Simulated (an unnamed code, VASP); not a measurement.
Si3Bi: VASP beside the unnamed code

```
CELL_PARAMETERS angstrom
4.82046 0.00000 0.00000
-2.41023 4.17464 0.00000
0.00000 0.00000 2.80308
ATOMIC_POSITIONS crystal
Si 0.50000 0.00000 0.00000
Si 0.00000 0.50000 0.00000
Si 0.50000 0.50000 0.00000
Bi 0.00000 0.00000 0.50000
```

Alike in both runs: task relaxation of cell and atoms; functional PBE; k mesh 6 × 6 × 6; occupations gaussian, width 0.1 eV; no spin polarisation.

|  | VASP | unnamed code |
| --- | --- | --- |
| version | VASP 6.6.1 | unnamed code |
| potentials or method | VASP PAW PBE potentials, release 64 (Si, Bi_d), cutoff 600 eV | scalar-relativistic, plane waves, PAW |
| valence electrons in the cell | 27 | 27 |

|  | VASP | unnamed code | unnamed code less VASP |
| --- | --- | --- | --- |
| gap on the k mesh at the Fermi level, each at its own relaxed structure (eV) | none | none | - |
| relaxed volume (Å³/atom) | 21.62 | 21.46 | -0.161 |
| relaxed cell length with the largest relative difference (Å) | 4.020 | 3.896 | -0.1241 |

A gap of «none» marks a metal or a gap that the smearing closes.

The k mesh is coarse, so the values compare programs but aren't converged. Neither program's run includes spin-orbit coupling. Noted on VASP's run: the volume moved by over 15 %.

Run times:

- unnamed code: 20 s of wall time on 1 thread of an Intel Xeon 6975P-C (Granite Rapids), started by `dft run input.yaml --threads 1 --pin off --max-ram 2560MiB --backend cpu --events-out ev --progress --plain --runs-dir out`.

Each time is that of a single run on a shared host, so it is rough. The unnamed code's time covers its whole relaxation, of 16 steps. The unnamed code was a development build.
